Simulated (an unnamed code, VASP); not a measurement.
Two plane-wave programs on Zr2Si

Contents of INCAR:

```
ALGO = Normal
EDIFF = 1E-7
EDIFFG = -0.04
ENCUT = 600
GGA = PE
IBRION = 2
ISIF = 3
ISMEAR = 0
LASPH = T
LCHARG = F
LREAL = F
LWAVE = F
NELM = 80
NSW = 90
PREC = Accurate
SIGMA = 0.1
```

Contents of KPOINTS:

```
k-points
0
Gamma
  6 6 6
```

POSCAR

```
Zr2Si
1.0
    0.0000000000      3.0175943900      3.0175943900
    3.0175943900      0.0000000000      3.0175943900
    3.0175943900      3.0175943900      0.0000000000
Zr Si
2 1
Direct
    0.7500000000      0.7500000000      0.7500000000
    0.2500000000      0.2500000000      0.2500000000
    0.0000000000      0.0000000000      0.0000000000
```

Input for the unnamed code:

```yaml
crystal:
  lattice:
    - [0.0, 3.01759439, 3.01759439]
    - [3.01759439, 0.0, 3.01759439]
    - [3.01759439, 3.01759439, 0.0]
  atoms:
    - { symbol: Zr, position: [0.75, 0.75, 0.75] }
    - { symbol: Zr, position: [0.25, 0.25, 0.25] }
    - { symbol: Si, position: [0.0, 0.0, 0.0] }
basis:
  ecutwfc: 420
kpoints:
  mp_grid: { grid: [6, 6, 6] }
hamiltonian:
  xc: pbe
scf:
  occupations: { method: gaussian, width: 0.1 }
  lower_state_search: "off"
output:
  forces: true
  stress: true
  eigenvalues: true
relax:
  adjacent_minimum: "off"
  f_tol: 0.04
  max_steps: 70
  cell: { stress_tol: 0.4 }
```

Alike in both runs: task relaxation of cell and atoms; functional PBE; k mesh 6 × 6 × 6; occupations gaussian, width 0.1 eV; no spin polarisation.

|  | VASP | unnamed code |
| --- | --- | --- |
| version | VASP 6.6.1 | unnamed code |
| potentials or method | VASP PAW PBE potentials, release 64 (Zr_sv, Si), cutoff 600 eV | scalar-relativistic, plane waves, PAW |
| valence electrons in the cell | 28 | 28 |

|  | VASP | unnamed code | unnamed code less VASP |
| --- | --- | --- | --- |
| gap on the k mesh at the Fermi level, each at its own relaxed structure (eV) | none | none | - |
| relaxed volume (Å³/atom) | 21.65 | 21.61 | -0.041 |
| relaxed cell length with the largest relative difference (Å) | 4.512 | 4.509 | -0.0029 |

A gap of «none» marks a metal or a gap that the smearing closes.

Noted on VASP's run: the volume moved by over 15 %.

Time and hardware:

- unnamed code: 3.9 s of wall time on 1 thread of an Intel Xeon Platinum 8488C (Sapphire Rapids), started by `dft run input.yaml --threads 1 --pin off --max-ram 2560MiB --backend cpu --events-out ev --progress --plain --runs-dir out`.

Each time is that of a single run on a host shared with other jobs, which can slow it. The unnamed code's time covers its whole relaxation, of 5 steps. The unnamed code was a development build. These times show the scale of the cost.
